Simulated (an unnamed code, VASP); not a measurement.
# TiB in VASP and in the unnamed code

```
Ti B
1.0
     0.00000    2.10100    2.22706
     2.10100    0.00000    2.22706
     2.10100    2.10100    0.00000
Ti B
1 1
Direct
  0.75000 0.75000 0.75000
  0.00000 0.00000 0.00000
```

Change from the starting cell: strain +0.0600 x Voigt [0, 0, 1, 0, 0, 0], atoms carried along.

Alike in both runs: task single point; functional r2SCAN; k mesh 20 × 20 × 20; occupations gaussian, width 0.15 eV; no spin polarisation.

|  | VASP | unnamed code |
| --- | --- | --- |
| version | VASP 6.6.1 | unnamed code |
| potentials or method | VASP PAW PBE potentials, release 64 (Ti_sv, B) | scalar-relativistic, plane waves, PAW |
| plane-wave cutoff (eV) | 520 | 500 |
| valence electrons in the cell | 15 | 15 |

VASP gave:

| Property | Result |
| --- | --- |
| gap on the k mesh at the Fermi level (eV) | none |
| pressure (GPa) | 97.5 |
| traceless stress, the component that is largest in VASP (GPa) | 6.65 |

Question: What did the unnamed code give for the same quantities?

Answer: gap on the k mesh at the Fermi level (eV): none; pressure (GPa): 96.6; traceless stress, the component that is largest in VASP (GPa): 6.62.

VASP's potentials were made for PBE, not for r2SCAN. A gap of «none» marks a metal or a gap that the smearing closes. Both programs put the cell under a high pressure, so it lies far from rest at this level. The functional is the same, so the differences come from potentials, cutoffs and numerics.

Noted on VASP's run: the cell as given lies far from equilibrium.

Time and hardware:

- unnamed code: 36 s of wall time on 1 thread of an Arm Neoverse V1, started by `dft run input.yaml --threads 1 --pin off --max-ram 2560MiB --backend cpu --events-out ev --progress --plain --runs-dir out`.

Each time is that of a single run on a host shared with other jobs, which can slow it. A time includes anything else that the run computed. The unnamed code was a development build. These times show the scale of the cost.
